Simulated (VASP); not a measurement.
Input of a VASP 6.6.1 run:

Contents of INCAR:

```
ALGO = Normal
EDIFF = 1E-6
ENCUT = 520
GGA = PE
GGA_COMPAT = F
ISIF = 2
ISMEAR = -1
LASPH = T
LCHARG = F
LREAL = F
LWAVE = F
NBANDS = 85
NELM = 120
PREC = Accurate
SIGMA = 0.01
```

KPOINTS

```
k-points
0
Gamma
  1 1 1
```

The input POSCAR:

```
GaSi11N15
1.0
    7.6633883300      0.0000000000      0.0000000000
   -3.8316941700      6.6366889800      0.0000000000
    0.0000000000      0.0000000000      5.8522780000
Si N Ga
11 15 1
Direct
    0.2258174948      0.8207429965      0.3757328343
    0.3948613478      0.2247879936      0.1234235626
    0.8184395178      0.5922246789      0.1234283470
    0.1799246167      0.4041771444      0.3718135058
    0.5914978377      0.7701049447      0.3732394462
    0.7731648268      0.1780683114      0.1234290305
    0.2258209226      0.8207425444      0.8711354792
    0.8219326547      0.5929693273      0.6234273218
    0.1799318315      0.4041845276      0.8750501941
    0.5914959946      0.7701017805      0.8736281838
    0.7755312589      0.1781781553      0.6234319354
    0.3323760938      0.6659010258      0.3708301280
    0.6614774076      0.3291299331      0.1234437257
    0.9585666594      0.6577924645      0.3751489591
    0.2841647663      0.9592894920      0.1234309102
    0.6788850275      0.7168478159      0.1234346694
    0.3371166346      0.3061678807      0.3658843616
    0.0337024731      0.3280476163      0.1234302267
    0.7013170479      0.0373865644      0.3766753732
    0.3323794787      0.6659067516      0.8760422864
    0.9585650492      0.6577947246      0.8717075641
    0.2888024757      0.9526119152      0.6234353529
    0.6722839074      0.7057697014      0.6234307393
    0.3371649699      0.3062183577      0.8809723325
    0.0344595085      0.3301893469      0.6234363781
    0.7013108140      0.0373850576      0.8701871305
    0.4441571194      0.2431246974      0.6234321063
```

Potentials or basis: VASP PAW PBE potentials, release 64 (Si, N, Ga_d).

Run with:

```console
$ cat potpaw_PBE.64/Si/POTCAR potpaw_PBE.64/N/POTCAR potpaw_PBE.64/Ga_d/POTCAR > POTCAR
$ mpirun -np 1 vasp_gam > vasp.out
```

(1) Predict the band gap on the k mesh.

(2) What does it give for the largest force?

## Answers

(1) 2.74 eV.

(2) 0.023 eV/Å.

Caveat: the k points lie up to 1.07 Å⁻¹ apart.

Cost: the PBE single point behind this (27 atoms in its input) took 44 s (wall time) on one MPI rank of Intel Xeon Platinum 8375C (Ice Lake). The host was shared with other jobs, which can slow a run.
